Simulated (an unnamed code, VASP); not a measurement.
## GaS2: VASP beside the unnamed code

The input INCAR:

```
  ALGO = Normal
  EDIFF = 1E-6
  EDIFFG = -0.01
  ENCUT = 600
  GGA = PE
  IBRION = 2
  ISIF = 3
  ISMEAR = 0
  LASPH = T
  LCHARG = F
  LREAL = F
  LWAVE = F
  NELM = 80
  NSW = 100
  PREC = Accurate
  SIGMA = 0.1
```

Contents of KPOINTS:

```
k-points
0
Gamma
  6 6 6
```

File POSCAR:

```
GaS2
1.0
    3.7752602639      2.1796475296      5.6340982028
   -3.7752602639      2.1796475296      5.6340982028
    0.0000000000     -4.3592950592      5.6340982028
Ga S
2 4
Direct
    0.6347612770      0.6347612770      0.6347612770
    0.3652387230      0.3652387230      0.3652387230
    0.5000000000      0.5000000000      0.5000000000
    0.5000000000      0.5000000000      0.0000000000
    0.0000000000      0.5000000000      0.5000000000
    0.5000000000      0.0000000000      0.5000000000
```

Input for the unnamed code:

```yaml
crystal:
  lattice:
    - [3.7752602639, 2.1796475296, 5.6340982028]
    - [-3.7752602639, 2.1796475296, 5.6340982028]
    - [0.0, -4.3592950592, 5.6340982028]
  atoms:
    - { symbol: Ga, position: [0.634761277, 0.634761277, 0.634761277] }
    - { symbol: Ga, position: [0.365238723, 0.365238723, 0.365238723] }
    - { symbol: S, position: [0.5, 0.5, 0.5] }
    - { symbol: S, position: [0.5, 0.5, 0.0] }
    - { symbol: S, position: [0.0, 0.5, 0.5] }
    - { symbol: S, position: [0.5, 0.0, 0.5] }
basis:
  ecutwfc: 420
kpoints:
  mp_grid: { grid: [6, 6, 6] }
hamiltonian:
  xc: pbe
scf:
  occupations: { method: gaussian, width: 0.1 }
output:
  forces: true
  stress: true
  eigenvalues: true
relax:
  adjacent_minimum: "off"
  f_tol: 0.01
  max_steps: 80
  cell: { stress_tol: 0.05 }
```

Alike in both runs: task relaxation of cell and atoms; functional PBE; k mesh 6 × 6 × 6; occupations gaussian, width 0.1 eV; no spin polarisation.

|  | VASP | unnamed code |
| --- | --- | --- |
| version | VASP 6.6.1 | unnamed code |
| potentials or method | VASP PAW PBE potentials, release 64 (Ga_d, S) | scalar-relativistic, plane waves, PAW |
| plane-wave cutoff (eV) | 600 | 420 |
| valence electrons in the cell | 50 | 50 |

|  | VASP | unnamed code | unnamed code less VASP |
| --- | --- | --- | --- |
| gap on the k mesh at the Fermi level, each at its own relaxed structure (eV) | none | none | - |
| relaxed volume (Å³/atom) | 46.74 | 46.80 | +0.068 |
| relaxed length of the cell vector where the two differ most in proportion (Å) | 7.343 | 7.341 | -0.0018 |

A gap of «none» marks a metal or a gap that the smearing closes.

Time and hardware:

- unnamed code: 76 s of wall time on 1 thread of an Intel Xeon Platinum 8488C (Sapphire Rapids), started by `dft run input.yaml --threads 1 --pin off --max-ram 2560MiB --backend cpu --events-out ev --progress --plain --runs-dir out`.

Each time is that of a single run on a host shared with other jobs, which can slow it. The unnamed code's time covers its whole relaxation, of 6 steps. The unnamed code was a development build. These times show the scale of the cost.
